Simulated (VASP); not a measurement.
A run of VASP 6.6.1 is set up as follows.

INCAR

```
SYSTEM = Hf7SiO15
ALGO = Normal
EDIFF = 1E-6
ENCUT = 520
GGA = PE
GGA_COMPAT = .False.
ISIF = 2
ISMEAR = -1
LASPH = .True.
LCHARG = .False.
LREAL = .False.
LWAVE = .False.
NBANDS = 99
NELM = 120
PREC = Accurate
SIGMA = 0.01
```

KPOINTS

```
k-points
0
Gamma
  1 1 1
  0 0 0
```

File POSCAR:

```
Hf7SiO15
1.0
   -3.6047748000      3.6047748000      5.2647067900
    3.6047748000     -3.6047748000      5.2647067900
    3.6047748000      3.6047748000     -5.2647067900
Hf Si O
7 1 15
Direct
   -0.0116056058      0.0206617358      0.5036690503
    0.0592391188      0.5302631339      0.0509123344
    0.4567719285     -0.0023330341     -0.0101332266
   -0.0189011818     -0.0005846423     -0.0199069301
   -0.0288706419      0.5154397821      0.5071649691
    0.4869158656      0.0226280549      0.5142357298
    0.4931207120      0.5255477030     -0.0162473395
    0.5152818377      0.5118343270      0.5193049785
    0.1456674366      0.3533143887      0.7919267245
    0.1523921838      0.8608940020      0.3454244909
    0.6076647614      0.8007782119      0.7239385661
    0.4674010310      0.1713574335      0.8366388103
    0.6266861749      0.3743706904      0.3510212344
    0.9523325956      0.1804401323      0.2867983598
    0.9602580669      0.6703532718      0.8350378781
    0.2402240156      0.4259023276      0.2852251686
    0.1143992189      0.9158362462      0.7430525202
    0.5719687616      0.4081457677      0.6987265890
    0.6655567426      0.8881702329      0.2181790940
    0.3286432967      0.0374859961      0.2052703819
    0.3151057864      0.6468191572      0.7764093890
    0.8403277330      0.1314127129      0.7627893981
    0.8428516098      0.5677046020      0.2282267397
```

Potentials or basis: VASP PAW PBE potentials, release 64 (Hf_pv, Si, O).

Launch:

```bash
$ cat potpaw_PBE.64/Hf_pv/POTCAR potpaw_PBE.64/Si/POTCAR potpaw_PBE.64/O/POTCAR > POTCAR
$ mpirun -np 1 vasp_gam > vasp.out
```

Task: Estimate the largest force.

Result: 0.197 eV/Å.

Task: Estimate the pressure.

Result: -2.0 GPa.

Stress tensor (GPa, compression positive):
```
-3.99 -0.30 -1.05
-0.30  1.46  0.32
-1.05  0.32 -3.45
```

Caveat: the k points lie up to 1.06 Å⁻¹ apart, too coarse for converged energies, forces and pressures.

The PBE single point behind this (23 atoms in its input) took 58 s of wall time on one MPI rank of Intel Xeon 8481C. The host was shared, so the time is rough.
